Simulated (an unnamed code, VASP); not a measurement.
Two plane-wave programs on WC

File POSCAR:

```
WC
1.0
    2.9005014360      0.0000000000      0.0000000000
   -1.4502507180      2.5119079273      0.0000000000
    0.0000000000      0.0000000000      2.8290000000
W C
1 1
Direct
    0.0000000000      0.0000000000      0.0000000000
    0.6666666667      0.3333333333      0.5000000000
```

INCAR.step1

```
SYSTEM = WC
PREC = Accurate
ENCUT = 520
ISMEAR = -1
SIGMA = 0.05
LREAL = .FALSE.
LASPH = .TRUE.
NELM = 80
NBANDS = 16
GGA = PE
ALGO = Normal
EDIFF = 1E-4
LWAVE = .TRUE.
LCHARG = .FALSE.
```

Contents of INCAR.step2:

```
SYSTEM = WC
PREC = Accurate
ENCUT = 520
EDIFF = 1E-8
ISMEAR = -1
SIGMA = 0.05
LREAL = .FALSE.
LASPH = .TRUE.
NELM = 80
ALGO = Normal
ISIF = 2
LWAVE = .FALSE.
LCHARG = .FALSE.
METAGGA = R2SCAN
LMIXTAU = .TRUE.
LEFG = .TRUE.
NBANDS = 16
ISTART = 1
```

File KPOINTS:

```
regular mesh
0
G
  14 14 13
  0 0 0
```

Input for the unnamed code:

```yaml
crystal:
  lattice:
    - [2.900501436, 0.0, 0.0]
    - [-1.450250718, 2.5119079273, 0.0]
    - [0.0, 0.0, 2.829]
  atoms:
    - { symbol: W, position: [0.0, 0.0, 0.0] }
    - { symbol: C, position: [0.6666666667, 0.3333333333, 0.5] }
kpoints:
  mp_grid: { grid: [14, 14, 13] }
  band_path:
    path:
      - [0.0, 0.0, 0.0]
      - [0.5, 0.0, 0.0]
      - [0.3333333333, 0.3333333333, 0.0]
      - [0.0, 0.0, 0.0]
      - [0.0, 0.0, 0.5]
      - [0.5, 0.0, 0.5]
      - [0.3333333333, 0.3333333333, 0.5]
      - [0.0, 0.0, 0.5]
      - [0.5, 0.0, 0.5]
    npoints: 5
scf:
  occupations: { method: fermi_dirac, width: 0.05 }
hamiltonian:
  xc: r2scan
  pseudopotentials: { kind: paw }
output:
  forces: true
  stress: true
  eigenvalues: true
  efg: { contact_densities: true }
```

Alike in both runs: task electric field gradients; functional r2SCAN; k mesh 14 × 14 × 13; occupations fermi-dirac, width 0.05 eV; no spin polarisation.

|  | VASP | unnamed code |
| --- | --- | --- |
| version | VASP 6.6.1 | unnamed code |
| potentials or method | VASP PAW PBE potentials, release 64 (W_sv, C) | PAW with the unnamed code's default frozen-core files, scalar-relativistic |
| plane-wave cutoff (eV) | 520 | 500 |
| valence electrons in the cell | 18 | 18 |

The unnamed code gave:

| Property | Result |
| --- | --- |
| pressure (GPa) | 4.3 |
| traceless stress, the component that is largest in VASP (GPa) | -0.17 |
| size of Vzz on the site where it differs most (V/Å²) | 134.9 |

Q: Which values does VASP return?

A: Pressure (GPa): 6.3; traceless stress, the component that is largest in VASP (GPa): 0.07; size of Vzz on the site where it differs most (V/Å²): 139.7.

VASP's potentials were made for PBE, not for r2SCAN.

Spin-orbit coupling is off throughout.
